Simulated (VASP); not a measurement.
The system is AlAs.

```
As Al
1.0
     0.00000    2.81140    2.81140
     2.81140    0.00000    2.81140
     2.81140    2.81140    0.00000
As Al
1 1
Direct
  0.75000 0.75000 0.75000
  0.00000 0.00000 0.00000
```

Base run:

* Program: VASP 6.6.1
* Functional: PBE exchange alone
* Potentials or basis: VASP PAW PBE potentials, release 64 (As, Al)
* Cutoff: 500 eV
* k mesh: 8 × 8 × 8
* Occupations: fermi-dirac, width 0.05 eV
* Spin: no spin polarisation

Its results: band gap on the k mesh 1.64 eV, indirect (least direct gap 2.34 eV); pressure 12.6 GPa.

Question: The run is repeated on the same cell with these changes: functional from PBE exchange alone to r2SCAN; cutoff from 500 eV to 550 eV. What comes out?

Answer: Band gap on the k mesh 1.76 eV, indirect (least direct gap 2.88 eV); pressure 2.3 GPa.

Caveats: the PAW data sets were made with another functional, which shifts forces and pressure a little (some runs).

A k mesh can miss the band edges.

Run times: of two timed runs behind this (inputs of 2 atoms), the shorter took 31 s of wall time and the longer 47 s, on one MPI rank of AMD EPYC 7R13 or Intel Xeon Platinum 8488C (Sapphire Rapids). Of these: r2SCAN single point, 47 s. The hosts were shared, so the times are rough.
